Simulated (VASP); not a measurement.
## SiO2: single point with LDA

The system is SiO2.

```
Si O
1.0
     5.01000    0.00000    0.00000
    -2.50500    4.33879    0.00000
     0.00000    0.00000    5.47000
Si O
3 6
Direct
  0.52048 0.00000 0.33333
  0.00000 0.52048 0.66667
  0.47952 0.47952 0.00000
  0.41674 0.16663 0.13309
  0.83337 0.25011 0.46642
  0.74989 0.58326 0.79975
  0.16663 0.41674 0.86691
  0.25011 0.83337 0.53358
  0.58326 0.74989 0.20025
```

```
Program             : VASP 6.6.1
Task                : single point
Functional          : LDA
Potentials or basis : VASP PAW LDA potentials, release 64 (Si, O)
Cutoff              : 600 eV
k mesh              : 6 × 6 × 4
Occupations         : gaussian, width 0.02 eV
Spin                : no spin polarisation
```

* Pressure: -1.9 GPa
* Largest force: 0.014 eV/Å
* Band gap on the k mesh: 5.59 eV (least direct gap 5.97 eV)

Forces on the atoms (eV/Å):
```
Si   0.014  0.000  0.000
Si  -0.007  0.012  0.000
Si  -0.007 -0.012  0.000
O    0.004 -0.006 -0.002
O    0.003  0.006 -0.002
O   -0.007  0.000 -0.002
O   -0.007  0.000  0.002
O    0.004  0.006  0.002
O    0.003 -0.006  0.002
```

Stress tensor (GPa, compression positive):
```
-1.99  0.00  0.00
 0.00 -1.99  0.00
 0.00  0.00 -1.66
```

Levels at points of the mesh, in eV from the valence-band top:
```tsv
k point	band 21	band 22	band 23	band 24	band 25	band 26	band 27	band 28
(0.00, 0.00, 0.00)	-0.96	-0.44	-0.38	-0.38	5.59	8.88	8.88	9.12
(0.50, 0.00, 0.00)	-1.10	-0.88	-0.27	0.00	7.73	8.50	9.38	9.38
(0.00, 0.00, 0.50)	-1.18	-0.14	-0.09	-0.09	7.47	7.47	8.47	9.47
(0.50, 0.00, 0.50)	-0.89	-0.76	-0.64	-0.24	8.56	8.99	9.16	9.28
```

It took 93 s on 1 thread of Intel(R) Xeon(R) Processor (Emerald Rapids), with other jobs on the host, peak memory 0.25 GiB.

A k mesh can miss the band edges. Expect the measured gap to be larger: semilocal functionals such as LDA lack the derivative discontinuity.
